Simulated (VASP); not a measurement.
Here is a VASP 6.6.1 calculation.

Contents of INCAR:

```
PREC = Accurate
ENCUT = 520
EDIFF = 1E-6
ISMEAR = -1
SIGMA = 0.05
LREAL = F
LASPH = T
NELM = 120
ALGO = Normal
ISIF = 2
LWAVE = F
LCHARG = T
GGA = PE
LELF = T
LVHAR = T
ISYM = 0
NBANDS = 104
GGA_COMPAT = F
```

KPOINTS

```
Automatic mesh
0
Gamma
  1 1 1
  0.25 0.25 0.25
```

POSCAR

```
Y5Fe14Ni
1.0
    6.9236040000     -0.0985920000      0.1848830000
   -0.0985920000      6.9182000000      0.2398490000
    0.1848830000      0.2398490000      7.1382230000
Fe Y Ni
14 5 1
Direct
    0.7258733823      0.2825455084      0.3809645753
    0.8869757483      0.4545727765      0.5521946340
    0.9420710446      0.8025025012      0.0087215903
    0.6652766959      0.9694119611      0.4145155117
    0.5379534807      0.5624148174      0.3979367015
    0.1684602748      0.5298392017      0.3662190375
    0.9653696519      0.5400088555      0.8376831291
    0.9198335884      0.0878288015      0.2014393157
    0.1487458651      0.0684592561      0.9592340466
    0.2405571166      0.7183868248      0.9729341206
    0.8991094255      0.7172689252      0.3428620425
    0.6365516862      0.7822630040      0.1413222052
    0.7662329579      0.4731563240      0.1099498406
    0.4240427114      0.4859190010      0.1190640198
    0.3566171355      0.3380986783      0.6511902086
    0.6302321266      0.1519462949      0.9583737615
    0.5891623702      0.7066375538      0.7569753120
    0.2988228123      0.9601799268      0.2726872706
    0.9725379115     -0.0075651599      0.6232577449
    0.1012619225      0.3710113000      0.0944937841
```

Potentials or basis: VASP PAW PBE potentials, release 64 (Fe, Y_sv, Ni).

Launch:

```console
$ cat potpaw_PBE.64/Fe/POTCAR potpaw_PBE.64/Y_sv/POTCAR potpaw_PBE.64/Ni/POTCAR > POTCAR
$ mpirun -np 1 vasp_std > vasp.out
```

Question: Estimate the pressure.

Answer: -6.5 GPa.

Question: Estimate the band gap on the k mesh.

Answer: Zero (an odd number of electrons rules out a gap without spin polarisation).

Question: What does it give for the largest force?

Answer: 1.344 eV/Å.

Stress tensor (GPa, compression positive):
```
-6.19  1.10  0.12
 1.10 -8.54  0.48
 0.12  0.48 -4.66
```

Caveat: the k points lie up to 0.91 Å⁻¹ apart, too coarse for converged energies and pressures of a metal; the atoms stand as in a frame of molecular dynamics; the run has no spin polarisation. Spin polarisation is off, so any magnetic state and its effect on volume and gap are missing.

The PBE single point behind this (20 atoms in its input) took 4.3 min on one MPI rank of Intel Xeon 8481C. The host was shared, so the time is rough.
